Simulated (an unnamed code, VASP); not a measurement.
**TiO2: VASP beside the unnamed code**

```
CELL_PARAMETERS angstrom
2.98950 0.00000 0.00000
-1.49475 2.58898 0.00000
0.00000 0.00000 28.68269
ATOMIC_POSITIONS crystal
Ti 0.33333 0.66667 0.31378
O 0.66667 0.33333 0.34741
O 0.00000 0.00000 0.28014
```

Alike in both runs: functional PBE; k mesh 12 × 12 × 1; occupations gaussian, width 0.02 eV; no spin polarisation.

The unnamed code relaxed the structure, and its values are those at the end. VASP's run is a single point on that final structure, the one shown.

|  | VASP | unnamed code |
| --- | --- | --- |
| version | VASP 6.6.1 | unnamed code |
| potentials or method | VASP PAW PBE potentials, release 64 (Ti_sv, O), cutoff 520 eV | scalar-relativistic, plane waves, PAW |
| valence electrons in the cell | 24 | 24 |

```csv
,VASP,unnamed code,unnamed code less VASP
gap on the k mesh at the Fermi level (eV),2.70,2.73,+0.026
least direct gap on the mesh (eV),2.87,2.89,+0.021
rms of the force components (eV/Å),0.029,0.001,-0.0281
```

The unnamed code's warnings: xc potential rough in thin density.

Cost of the runs:

- unnamed code: 2 s of wall time on 4 threads of an Intel Xeon 6975P-C (Granite Rapids), started by `dft run input.yaml --threads 4 --pin off --max-ram 11264MiB --backend cpu --events-out ev --progress --plain --runs-dir out`.

Each run was timed once on a host shared with other jobs, which can slow it. The unnamed code's time covers its whole relaxation, of 2 steps. The unnamed code was a development build.
